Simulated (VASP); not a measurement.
Input of a VASP 6.6.1 run:

INCAR

```
SYSTEM = MgS
ALGO     = Normal         ! electronic algorithm
EDIFF    = 1E-8           ! SCF threshold, eV
ENCUT    = 600            ! plane-wave cutoff, eV
IBRION   = 6              ! ionic algorithm
ISIF     = 3              ! what is computed and relaxed
ISMEAR   = 0              ! smearing method
LASPH    = .True.         ! aspherical terms in the spheres
LCHARG   = .True.         ! write CHGCAR
LMIXTAU  = .True.       
LREAL    = .False.        ! projectors in reciprocal space
LWAVE    = .False.        ! write WAVECAR
METAGGA  = R2SCAN         ! meta-GGA
NELM     = 80             ! most SCF steps
NFREE    = 2            
NSW      = 1              ! ionic steps
POTIM    = 0.015          ! step
PREC     = Accurate       ! precision mode
SIGMA    = 0.01           ! smearing width, eV
```

File KPOINTS:

```
k-points
0
Gamma
  8 8 8
  0 0 0
```

Contents of POSCAR:

```
MgS
1.0
    0.0000000000      2.4817635144      2.4817635144
    2.4817635144      0.0000000000      2.4817635144
    2.4817635144      2.4817635144      0.0000000000
Mg S
1 1
Direct
    0.0000000000      0.0000000000      0.0000000000
    0.5000000000      0.5000000000      0.5000000000
```

Potentials or basis: VASP PAW PBE potentials, release 64 (Mg, S).

Launch:

```console
$ cat potpaw_PBE.64/Mg/POTCAR potpaw_PBE.64/S/POTCAR > POTCAR
$ mpirun -np 1 vasp_std > vasp.out
```

(1) Predict the elastic constants C11, C12, C44.

(2) Predict the Voigt bulk modulus.

(3) What does it give for the highest phonon frequency at Γ, LO-TO splitting left out?

Answers

(1) 279, 65, 70 GPa.

(2) 136 GPa.

(3) 336 cm⁻¹.

Note on the elastic constants: the cell is under a pressure of 14.5 GPa, the mean of the first three numbers on the first "in kB" line of OUTCAR. By the convention of its IBRION = 6 tables, VASP leaves the pressure out of the nine constants of the upper-left block (C11, C12, …, C33). The slopes of stress against strain, which give the moduli and decide stability, include it. So 14.5 GPa was added to those nine, and the others, such as C44, are unchanged. That makes C11 279 GPa in place of 265, and the Voigt bulk modulus 136 GPa in place of 122.

Caveat: the cell is under stress, which shifts elastic constants; the PAW data sets were made with another functional, which shifts forces and pressure a little.

Time and hardware: the r2SCAN elastic-constant run behind this (2 atoms in its input) needed 23 min (wall time) on one MPI rank of Intel Xeon Platinum 8488C (Sapphire Rapids). The host was shared with other jobs, which can slow a run.
